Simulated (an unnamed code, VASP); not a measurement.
# Two plane-wave programs on BaCu3

INCAR

```
SYSTEM = BaCu3
PREC     = Accurate       ! precision mode
ENCUT    = 820            ! plane-wave cutoff, eV
EDIFF    = 1E-6           ! SCF threshold, eV
ISMEAR   = 0              ! smearing method
SIGMA    = 0.05           ! smearing width, eV
LREAL    = .FALSE.        ! projectors in reciprocal space
LASPH    = .TRUE.         ! aspherical terms in the spheres
NELM     = 120            ! most SCF steps
ALGO     = Normal         ! electronic algorithm
ISIF     = 2              ! what is computed and relaxed
LWAVE    = .FALSE.        ! write WAVECAR
LCHARG   = .FALSE.        ! write CHGCAR
GGA      = PS             ! functional
NBANDS   = 42             ! bands
GGA_COMPAT= .FALSE.
```

File KPOINTS:

```
regular mesh
0
G
  8 8 8
  0 0 0
```

POSCAR

```
BaCu3
1.0
    4.3089985341      0.0000000000      0.0000000000
    0.0000000000      4.3089985341      0.0000000000
    0.0000000000      0.0000000000      4.3089985341
Ba Cu
1 3
Direct
    0.0000000000      0.0000000000      0.0000000000
    0.0000000000      0.5000000000      0.5000000000
    0.5000000000      0.5278486983      0.0000000000
    0.5000000000      0.0000000000      0.5000000000
```

Input for the unnamed code:

```yaml
crystal:
  lattice:
    - [4.3089985341, 0.0, 0.0]
    - [0.0, 4.3089985341, 0.0]
    - [0.0, 0.0, 4.3089985341]
  atoms:
    - { symbol: Ba, position: [0.0, 0.0, 0.0] }
    - { symbol: Cu, position: [0.0, 0.5, 0.5] }
    - { symbol: Cu, position: [0.5, 0.5278486983, 0.0] }
    - { symbol: Cu, position: [0.5, 0.0, 0.5] }
basis:
  ecutwfc: 420
  ecutrho_ratio: 4
kpoints:
  mp_grid: { grid: [8, 8, 8] }
hamiltonian:
  xc: pbesol
scf:
  occupations: { method: gaussian, width: 0.05 }
output:
  forces: true
  stress: true
  eigenvalues: true
```

Alike in both runs: task single point; functional PBEsol; k mesh 8 × 8 × 8; occupations gaussian, width 0.05 eV; no spin polarisation.

|  | VASP | unnamed code |
| --- | --- | --- |
| version | VASP 6.6.1 | unnamed code |
| potentials or method | VASP PAW PBE potentials, release 64 (Ba_sv, Cu_sv_GW) | scalar-relativistic, plane waves, PAW |
| plane-wave cutoff (eV) | 820 | 420 |
| valence electrons in the cell | 67 | 67 |

```csv
,VASP,unnamed code,unnamed code less VASP
gap on the k mesh at the Fermi level (eV),none,none,-
pressure (GPa),0.6,0.2,-0.39
"traceless stress, the component that is largest in VASP (GPa)",0.12,0.10,-0.014
rms of the force components (eV/Å),0.152,0.138,-0.0140
```

VASP's potentials were made for PBE, not for PBEsol. Atom by atom the forces differ by 0.014 eV/Å (rms over components). A gap of «none» marks a metal or a gap that the smearing closes. The functional is the same, so the differences come from potentials, cutoffs and numerics.

Spin-orbit coupling is off throughout.
